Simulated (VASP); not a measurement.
# Sr in VASP: notebook

Sr is run at these levels: HSE06, PBE0; tasks: single point.

Everything below comes from runs of VASP 6.6.1. Logs are shortened: lines on timing, memory, paths and dates and some standing lists are left out, and cuts for length are marked.

## 1. The cell of the first run

The cell holds a single atom in a box, 1 atom: a = 14.000 Å, b = 14.400 Å, c = 14.800 Å, α = 90.00°, β = 90.00°, γ = 90.00°.

## 2. Single point, HSE06, collinear spin, zero start

Input file POSCAR:

```
Sr
1.0
   14.0000000000      0.0000000000      0.0000000000
    0.0000000000     14.4000000000      0.0000000000
    0.0000000000      0.0000000000     14.8000000000
Sr
1
Direct
    0.5000000000      0.5000000000      0.5000000000
```

Input file INCAR.step1:

```
ALGO = Normal ; EDIFF = 1E-5
ENCUT = 520 ; GGA = PE
ISIF = 2 ; ISMEAR = -1
ISPIN = 2 ; ISYM = 0
LASPH = True ; LCHARG = False
LORBIT = 11 ; LREAL = False
LWAVE = True ; MAGMOM = 0.01
NBANDS = 15 ; NELM = 150
PREC = Accurate ; SIGMA = 0.01
```

Input file INCAR.step2:

```
ALGO = Normal ; EDIFF = 1E-6
ENCUT = 520 ; GGA = PE
HFSCREEN = 0.2079 ; ISIF = 2
ISMEAR = -1 ; ISPIN = 2
ISTART = 1 ; ISYM = 0
LASPH = True ; LCHARG = False
LHFCALC = True ; LORBIT = 11
LREAL = False ; LWAVE = False
MAGMOM = 0.01 ; NBANDS = 15
NELM = 150 ; PREC = Accurate
PRECFOCK = Normal ; SIGMA = 0.01
```

Input file KPOINTS:

```
k-points
0
Gamma
  1 1 1
```

Potentials or basis: VASP PAW PBE potentials, release 64 (Sr_sv).

The run is started by

```sh
> cat potpaw_PBE.64/Sr_sv/POTCAR > POTCAR
> cp INCAR.step1 INCAR
> mpirun -np 1 vasp_gam > vasp.out
> cp INCAR.step2 INCAR
> mpirun -np 1 vasp_gam > vasp.out
```

OUTCAR:

```text
EDIFF = 1E-6
   ENCUT = 520
   GGA = PE
   HFSCREEN = 0.2079
   ISIF = 2
   ISMEAR = -1
   ISPIN = 2
   ISTART = 1
   ISYM = 0
   LASPH = True
   LHFCALC = True
   LORBIT = 11
   LREAL = False
   NELM = 150
   PREC = Accurate
   PRECFOCK = Normal

 ion  position               nearest neighbor table
   1  0.500  0.500  0.500-

IMPORTANT INFORMATION: All symmetrisations will be switched off!
NOSYMM: (Re-)initialisation of all symmetry stuff for point group C_1.

----------------------------------------------------------------------------------------

                                     Primitive cell

  volume of cell :    2983.6800

  direct lattice vectors                    reciprocal lattice vectors
    14.000000000  0.000000000  0.000000000     0.071428571  0.000000000  0.000000000
     0.000000000 14.400000000  0.000000000     0.000000000  0.069444444  0.000000000
     0.000000000  0.000000000 14.800000000     0.000000000  0.000000000  0.067567568

  length of vectors
    14.000000000 14.400000000 14.800000000     0.071428571  0.069444444  0.067567568

  position of ions in fractional coordinates (direct lattice)
     0.500000000  0.500000000  0.500000000

  ion indices of the primitive-cell ions
   primitive index   ion index
                 1           1

----------------------------------------------------------------------------------------

 KPOINTS: k-points

Automatic generation of k-mesh.
 Grid dimensions read from file:
 generate k-points for:    1    1    1

 Generating k-lattice:

  Cartesian coordinates                     Fractional coordinates (reciprocal lattice)
     0.071428571  0.000000000  0.000000000     1.000000000  0.000000000  0.000000000
     0.000000000  0.069444444  0.000000000     0.000000000  1.000000000  0.000000000
     0.000000000  0.000000000  0.067567568     0.000000000  0.000000000  1.000000000

  Length of vectors
     0.071428571  0.069444444  0.067567568

  Shift w.r.t. Gamma in fractional coordinates (k-lattice)
     0.000000000  0.000000000  0.000000000

 Subroutine IBZKPT returns following result:
 ===========================================

 Found      1 irreducible k-points:

 Following reciprocal coordinates:
            Coordinates               Weight
  0.000000  0.000000  0.000000      1.000000
   k-points           NKPTS =      1   k-points in BZ     NKDIM =      1   number of bands    NBANDS=     15
   number of dos      NEDOS =    301   number of ions     NIONS =      1
   total plane-waves  NPLWV = ******
   dimension x,y,z NGX =   108 NGY =  108 NGZ =  112
   dimension x,y,z NGXF=   216 NGYF=  216 NGZF=  224
   ions per type =               1
   NGX,Y,Z   is equivalent  to a cutoff of  12.82, 12.47, 12.58 a.u.
   NGXF,Y,Z  is equivalent  to a cutoff of  25.65, 24.94, 25.16 a.u.
 SYSTEM =  unknown system
   PREC   = accura    normal or accurate (medium, high low for compatibility)
   ISTART =      1    job   : 0-new  1-cont  2-samecut
   ICHARG =      0    charge: 1-file 2-atom 10-const
   ISPIN  =      2    spin polarized calculation?
   LNONCOLLINEAR =      F non collinear calculations
   LSORBIT =      F    spin-orbit coupling
   LASPH  =      T    aspherical Exc in radial PAW
   ENCUT  =  520.0 eV  38.22 Ry    6.18 a.u.  26.03 26.77 27.52*2*pi/ulx,y,z
   NELM   =    150;   NELMIN=  2; NELMDL=  0     # of ELM steps
   EDIFF  = 0.1E-05   stopping-criterion for ELM
   LREAL  =      F    real-space projection
   EDIFFG = 0.1E-04   stopping-criterion for IOM
   NSW    =      0    number of steps for IOM
   IBRION =     -1    ionic relax: 0-MD 1-quasi-New 2-CG
   NFREE  =      0    steps in history (QN), initial steepest desc. (CG)
   ISIF   =      2    stress and relaxation
   ISYM   =      0    0-nonsym 1-usesym 2-fastsym
   POTIM  = 0.5000    time-step for ionic-motion
   TEBEG  =    0.0;   TEEND  =   0.0 temperature during run
   PSTRESS=    0.0 pullay stress
   NELECT =      10.0000    total number of electrons
   NUPDOWN=      -1.0000    fix difference up-down
   EMIN   =  10.00;   EMAX   =-10.00  energy-range for DOS
   EFERMI =   0.00;   METHOD = LEGACY
   ISMEAR =    -1;   SIGMA  =   0.01  broadening in eV -4-tet -1-fermi 0-gaus
   EFERMI_NEDOS =   21; number of points for ismear=-14 and -15
   IALGO  =     38    algorithm
   IMIX   =      1    mixing-type and parameters
     AMIX     =   0.40;   BMIX     =  1.00
     AMIX_MAG =   1.60;   BMIX_MAG =  1.00
  volume/ion in A,a.u.               =    2983.68     20134.87
  Fermi-wavevector in a.u.,A,eV,Ry     =   0.244995  0.462974  0.816657  0.060023
  Thomas-Fermi vector in A             =   1.055438
   LORBIT       =     11    0 simple, 1 ext, 2 COOP (PROOUT), +10 PAW based schemes
   GGA     = PE    functional components
   LHFCALC =     T    Hartree Fock is set to
   PRECFOCK=normal    Normal, Fast or Accurate (Low or Medium for compatibility)
   ENCUT4O =  -1.0   cutoff for four orbital integrals eV
   NKREDX  =     1    reduce k-point grid by
   NKREDY  =     1    reduce k-point grid by
   NKREDZ  =     1    reduce k-point grid by
   AEXX    =    0.2500 exact exchange contribution
   HFSCREEN=    0.2079 screening length (either q_TF or 0.3 A-1)
   HFSCREENC=   0.2079 screening length for correlation (either q_TF or 0.3 A-1)
   ENCUTFOCK=  -1.0 apply spherical cutoff to Coloumb kernel
   IVDW    =     0    specifies the selected vdW correction
   LEPSILON=     F    determine dielectric tensor
   LRPA    =     F    only Hartree local field effects (RPA)
 spin polarized calculation
  energy-cutoff  :      520.00
  volume of cell :     2983.68
 maximum number of plane-waves:     40220
 NGX is ok and might be reduce to   108

 number of electron      10.0000000 magnetization      -0.0000000

 number of electron      10.0000000 magnetization       0.0000000

 Free energy of the ion-electron system (eV)
  ---------------------------------------------------
  ext. energy  EPLUGINS =         0.00000000
  ---------------------------------------------------
  free energy    TOTEN  =        -0.04006692 eV

  energy without entropy =       -0.04006692  energy(sigma->0) =       -0.04006692

 E-fermi :  -3.3306     XC(G=0):  -0.5181

 val. band max:       -3.5698911178   @ k =   0.0000   0.0000   0.0000
 cond. band min:      -1.0615159010   @ k =   0.0000   0.0000   0.0000
 fundamental gap:      2.5083752168
 Fermi energy:        -3.3305500165

 spin component 1

 k-point     1 :       0.0000    0.0000    0.0000
  band No.  band energies     occupation
      1     -43.7289      1.00000
      2     -24.3415      1.00000
      3     -24.3415      1.00000
      4     -24.3415      1.00000
      5      -3.5699      1.00000
      6      -1.0615      0.00000
      7      -1.0588      0.00000
      8      -1.0552      0.00000
      9      -0.6773      0.00000
     10      -0.6751      0.00000
     11      -0.6655      0.00000
     12      -0.6650      0.00000
     13      -0.6647      0.00000
     14      -0.0837      0.00000
     15       0.5878      0.00000
 Fermi energy:        -3.3305500165

 spin component 2

 k-point     1 :       0.0000    0.0000    0.0000
  band No.  band energies     occupation
      1     -43.7289      1.00000
      2     -24.3415      1.00000
      3     -24.3415      1.00000
      4     -24.3415      1.00000
      5      -3.5699      1.00000
      6      -1.0615      0.00000
      7      -1.0588      0.00000
      8      -1.0552      0.00000
      9      -0.6773      0.00000
     10      -0.6751      0.00000
     11      -0.6655      0.00000
     12      -0.6650      0.00000
     13      -0.6647      0.00000
     14      -0.0837      0.00000
     15       0.5878      0.00000

------------------------ aborting loop because EDIFF is reached ----------------------------------------

  FORCE on cell =-STRESS in cart. coord.  units (eV):
  Direction    XX          YY          ZZ          XY          YZ          ZX
  --------------------------------------------------------------------------------------
  -------------------------------------------------------------------------------------
  Total       -0.0224055     -0.0200901     -0.0181910     -0.0000001     -0.0000000      0.0000000
  in kB       -0.0120313     -0.0107880     -0.0097682     -0.0000000     -0.0000000      0.0000000
  external PRESSURE =      -0.0108625 kB  Pullay stress =       0.0000000 kB

 VOLUME and BASIS-vectors are now :
 -----------------------------------------------------------------------------
  energy-cutoff  :      520.00
  volume of cell :     2983.68
      direct lattice vectors                 reciprocal lattice vectors
    14.000000000  0.000000000  0.000000000     0.071428571  0.000000000  0.000000000
     0.000000000 14.400000000  0.000000000     0.000000000  0.069444444  0.000000000
     0.000000000  0.000000000 14.800000000     0.000000000  0.000000000  0.067567568

 POSITION                                       TOTAL-FORCE (eV/Angst)
 -----------------------------------------------------------------------------------
      7.00000      7.20000      7.40000         0.000000     -0.000000      0.000000
 -----------------------------------------------------------------------------------
    total drift:                                0.000000     -0.000000      0.000000

  FREE ENERGIE OF THE ION-ELECTRON SYSTEM (eV)
  ---------------------------------------------------
  free  energy   TOTEN  =        -0.0400669232 eV

  energy  without entropy=       -0.0400669232  energy(sigma->0) =       -0.04006692

 total charge

# of ion       s       p       d       tot
------------------------------------------
    1        2.140   5.680   0.000   7.819

 magnetization (x)

# of ion       s       p       d       tot
------------------------------------------
    1        0.000  -0.000   0.000   0.000
```

It took 14 min on 1 thread of Intel Xeon Platinum 8259CL at 2.50GHz (Skylake/Cascade Lake), shared host; peak memory 2.9 GiB.

Results:

* Free energy: -0.0401 eV
* Pressure: 0.0 GPa
* Band gap on the k mesh: 2.51 eV
* Net moment: 0.00 μB per cell
* Valence electrons inside the program's atomic spheres: Sr 7.82

Caveat: the PAW data sets were made with another functional, which shifts forces and pressure a little.

## 3. Single point, PBE0, collinear spin, zero start

POSCAR is that of step 2.

Input file INCAR.step1:

```
  PREC = Accurate
  ENCUT = 520
  EDIFF = 1E-5
  ISMEAR = -1
  SIGMA = 0.01
  LREAL = F
  LASPH = T
  NELM = 150
  ALGO = Normal
  ISIF = 2
  LWAVE = T
  LCHARG = F
  ISPIN = 2
  MAGMOM = 0.01
  LORBIT = 11
  NBANDS = 15
  GGA = PE
  ISYM = 0
```

Input file INCAR.step2:

```
  PREC = Accurate
  ENCUT = 520
  EDIFF = 1E-6
  ISMEAR = -1
  SIGMA = 0.01
  LREAL = F
  LASPH = T
  NELM = 150
  ALGO = Normal
  ISIF = 2
  LWAVE = F
  LCHARG = F
  ISPIN = 2
  MAGMOM = 0.01
  LORBIT = 11
  GGA = PE
  LHFCALC = T
  AEXX = 0.25
  PRECFOCK = Normal
  NBANDS = 15
  ISTART = 1
  ISYM = 0
```

Input file KPOINTS:

```
regular mesh
0
Gamma
  1 1 1
```

Potentials or basis: VASP PAW PBE potentials, release 64 (Sr_sv).

The run is started by

```sh
> cat potpaw_PBE.64/Sr_sv/POTCAR > POTCAR
> cp INCAR.step1 INCAR
> mpirun -np 1 vasp_gam > vasp.out
> cp INCAR.step2 INCAR
> mpirun -np 1 vasp_gam > vasp.out
```

OUTCAR:

```text
PREC = Accurate
   ENCUT = 520
   EDIFF = 1E-6
   ISMEAR = -1
   LREAL = F
   LASPH = T
   NELM = 150
   ISIF = 2
   ISPIN = 2
   LORBIT = 11
   GGA = PE
   LHFCALC = T
   AEXX = 0.25
   PRECFOCK = Normal
   ISTART = 1
   ISYM = 0

 ion  position               nearest neighbor table
   1  0.500  0.500  0.500-

IMPORTANT INFORMATION: All symmetrisations will be switched off!
NOSYMM: (Re-)initialisation of all symmetry stuff for point group C_1.

----------------------------------------------------------------------------------------

                                     Primitive cell

  volume of cell :    2983.6800

  direct lattice vectors                    reciprocal lattice vectors
    14.000000000  0.000000000  0.000000000     0.071428571  0.000000000  0.000000000
     0.000000000 14.400000000  0.000000000     0.000000000  0.069444444  0.000000000
     0.000000000  0.000000000 14.800000000     0.000000000  0.000000000  0.067567568

  length of vectors
    14.000000000 14.400000000 14.800000000     0.071428571  0.069444444  0.067567568

  position of ions in fractional coordinates (direct lattice)
     0.500000000  0.500000000  0.500000000

  ion indices of the primitive-cell ions
   primitive index   ion index
                 1           1

----------------------------------------------------------------------------------------

 KPOINTS: regular mesh

Automatic generation of k-mesh.
 Grid dimensions read from file:
 generate k-points for:    1    1    1

 Generating k-lattice:

  Cartesian coordinates                     Fractional coordinates (reciprocal lattice)
     0.071428571  0.000000000  0.000000000     1.000000000  0.000000000  0.000000000
     0.000000000  0.069444444  0.000000000     0.000000000  1.000000000  0.000000000
     0.000000000  0.000000000  0.067567568     0.000000000  0.000000000  1.000000000

  Length of vectors
     0.071428571  0.069444444  0.067567568

  Shift w.r.t. Gamma in fractional coordinates (k-lattice)
     0.000000000  0.000000000  0.000000000

 Subroutine IBZKPT returns following result:
 ===========================================

[... 77 lines left out ...]
  free energy    TOTEN  =        -0.08229950 eV

  energy without entropy =       -0.08229950  energy(sigma->0) =       -0.08229950

 E-fermi :  -3.6686     XC(G=0):  -0.4645

 val. band max:       -3.9702089485   @ k =   0.0000   0.0000   0.0000
 cond. band min:      -0.7652486426   @ k =   0.0000   0.0000   0.0000
 fundamental gap:      3.2049603059
 Fermi energy:        -3.6685607425

 spin component 1

 k-point     1 :       0.0000    0.0000    0.0000
  band No.  band energies     occupation
      1     -44.1740      1.00000
      2     -24.7755      1.00000
      3     -24.7755      1.00000
      4     -24.7753      1.00000
      5      -3.9702      1.00000
      6      -0.7652      0.00000
      7      -0.7606      0.00000
      8      -0.7549      0.00000
      9      -0.3324      0.00000
     10      -0.3300      0.00000
     11      -0.3118      0.00000
     12      -0.3109      0.00000
     13      -0.3102      0.00000
     14      -0.0250      0.00000
     15       0.6432      0.00000
 Fermi energy:        -3.6685607425

 spin component 2

 k-point     1 :       0.0000    0.0000    0.0000
  band No.  band energies     occupation
      1     -44.1740      1.00000
      2     -24.7755      1.00000
      3     -24.7755      1.00000
      4     -24.7753      1.00000
      5      -3.9702      1.00000
      6      -0.7652      0.00000
      7      -0.7606      0.00000
      8      -0.7549      0.00000
      9      -0.3324      0.00000
     10      -0.3300      0.00000
     11      -0.3118      0.00000
     12      -0.3109      0.00000
     13      -0.3102      0.00000
     14      -0.0250      0.00000
     15       0.6432      0.00000

------------------------ aborting loop because EDIFF is reached ----------------------------------------

  FORCE on cell =-STRESS in cart. coord.  units (eV):
  Direction    XX          YY          ZZ          XY          YZ          ZX
  --------------------------------------------------------------------------------------
  -------------------------------------------------------------------------------------
  Total       -0.0479605     -0.0462891     -0.0448274     -0.0000000      0.0000000      0.0000000
  in kB       -0.0257538     -0.0248563     -0.0240714     -0.0000000      0.0000000      0.0000000
  external PRESSURE =      -0.0248939 kB  Pullay stress =       0.0000000 kB

 VOLUME and BASIS-vectors are now :
 -----------------------------------------------------------------------------
  energy-cutoff  :      520.00
  volume of cell :     2983.68
      direct lattice vectors                 reciprocal lattice vectors
    14.000000000  0.000000000  0.000000000     0.071428571  0.000000000  0.000000000
     0.000000000 14.400000000  0.000000000     0.000000000  0.069444444  0.000000000
     0.000000000  0.000000000 14.800000000     0.000000000  0.000000000  0.067567568

 POSITION                                       TOTAL-FORCE (eV/Angst)
 -----------------------------------------------------------------------------------
      7.00000      7.20000      7.40000        -0.000000     -0.000000     -0.000000
 -----------------------------------------------------------------------------------
    total drift:                               -0.000000     -0.000000     -0.000000

  FREE ENERGIE OF THE ION-ELECTRON SYSTEM (eV)
  ---------------------------------------------------
  free  energy   TOTEN  =        -0.0822995046 eV

  energy  without entropy=       -0.0822995046  energy(sigma->0) =       -0.08229950

 total charge

# of ion       s       p       d       tot
------------------------------------------
    1        2.139   5.686   0.000   7.826

 magnetization (x)

# of ion       s       p       d       tot
------------------------------------------
    1        0.000   0.000   0.000   0.000
```

OUTCAR.step1:

```text
PREC = Accurate
   ENCUT = 520
   EDIFF = 1E-5
   ISMEAR = -1
   LREAL = F
   LASPH = T
   NELM = 150
   ISIF = 2
   ISPIN = 2
   LORBIT = 11
   GGA = PE
   ISYM = 0
[... 196 lines left out ...]
    total drift:                                0.000003     -0.000001      0.000000

  FREE ENERGIE OF THE ION-ELECTRON SYSTEM (eV)
  ---------------------------------------------------
  free  energy   TOTEN  =        -0.0287905364 eV

  energy  without entropy=       -0.0287905364  energy(sigma->0) =       -0.02879054

 total charge

# of ion       s       p       d       tot
------------------------------------------
    1        2.150   5.616   0.000   7.766

 magnetization (x)

# of ion       s       p       d       tot
------------------------------------------
    1       -0.000   0.000   0.000  -0.000
```

Wall time 20 min (1 thread of Intel Xeon Platinum 8259CL at 2.50GHz (Skylake/Cascade Lake), shared host); peak memory 2.8 GiB.

Results:

| Quantity | Value |
| --- | --- |
| Free energy | -0.0823 eV |
| Pressure | 0.0 GPa |
| Band gap on the k mesh | 3.21 eV |
| Net moment | 0.00 μB per cell |
| Valence electrons inside the program's atomic spheres | Sr 7.83 |

Caveat: the PAW data sets were made with another functional, which shifts forces and pressure a little.
